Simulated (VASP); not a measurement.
ZrN, 2 atoms in the cell. The structure is cubic, space group Fm-3m (No. 225). Conventional cell: a = 4.569 Å, b = 4.569 Å, c = 4.569 Å, α = 90.00°, β = 90.00°, γ = 90.00°. Within 3.0 Å of Zr (site symmetry m-3m) lie 6 N at 2.28 Å. N (site symmetry m-3m) has 6 Zr at 2.28 Å within 3.0 Å. 

| Quantity | Value |
| --- | --- |
| Program | VASP 6.6.1 |
| Task | single point |
| Functional | PBEsol |
| Potentials or basis | VASP PAW PBE potentials, release 64 (Zr_sv, N) |
| Cutoff | 600 eV |
| k mesh | 11 × 11 × 11 |
| Occupations | methfessel-paxton, width 0.1 eV |
| Spin | no spin polarisation |
| Dipole correction | no |
| Further INCAR settings | ALGO = Normal; EDIFF = 1e-06; NBANDS = 16 |

Potentials or basis: VASP PAW PBE potentials, release 64 (Zr_sv, N).

Command:

```bash
$ cat potpaw_PBE.64/Zr_sv/POTCAR potpaw_PBE.64/N/POTCAR > POTCAR
$ mpirun -np 1 vasp_std > vasp.out
```

Hardware: 1 thread of Intel Xeon 8259CL, on a shared host.

Question: Estimate the wall time of this run.

Answer: Wall time 46 s on 1 thread of Intel Xeon 8259CL, on a shared host, peak memory 0.17 GiB. Counts: scf iterations 13, k points 56.
